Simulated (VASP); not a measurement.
A run of VASP 6.6.1:

INCAR

```
PREC = Accurate
ENCUT = 400
EDIFF = 1E-6
ISMEAR = 0
SIGMA = 0.05
LREAL = F
LASPH = T
NELM = 120
ALGO = Normal
ISIF = 2
LWAVE = F
LCHARG = T
LDIPOL = T
IDIPOL = 3
DIPOL = 0.5 0.5 0.350
GGA = PE
IVDW = 12
LELF = T
LVHAR = T
LVACPOTAV = T
NBANDS = 26
GGA_COMPAT = F
NELMDL = -8
```

Contents of KPOINTS:

```
Automatic mesh
0
Gamma
  6 6 1
```

The input POSCAR:

```
CdTe
1.0
    4.6795477151      0.0000000000      0.0000000000
   -2.3397738575      4.0526071995      0.0000000000
    0.0000000000      0.0000000000     18.5598975705
Cd Te
2 2
Direct
    0.3333333333      0.6666666666      0.2805930300
    1.0000000000      0.5000000000      0.4202534678
    0.6666666667      0.3333333334      0.2424582346
    0.6666666667      0.8333333333      0.4583739095
```

Potentials or basis: VASP PAW PBE potentials, release 64 (Cd, Te).

Launch:

```bash
$ cat potpaw_PBE.64/Cd/POTCAR potpaw_PBE.64/Te/POTCAR > POTCAR
$ mpirun -np 1 vasp_std > vasp.out
```

Hardware: 1 thread of Intel(R) Xeon(R) Processor (Emerald Rapids) (shared host).

Estimate the wall time of this run.

Run time: 2.6 min on 1 thread of Intel(R) Xeon(R) Processor (Emerald Rapids), on a shared host, peak memory 0.38 GiB. Counts: scf iterations 22, k points 13.
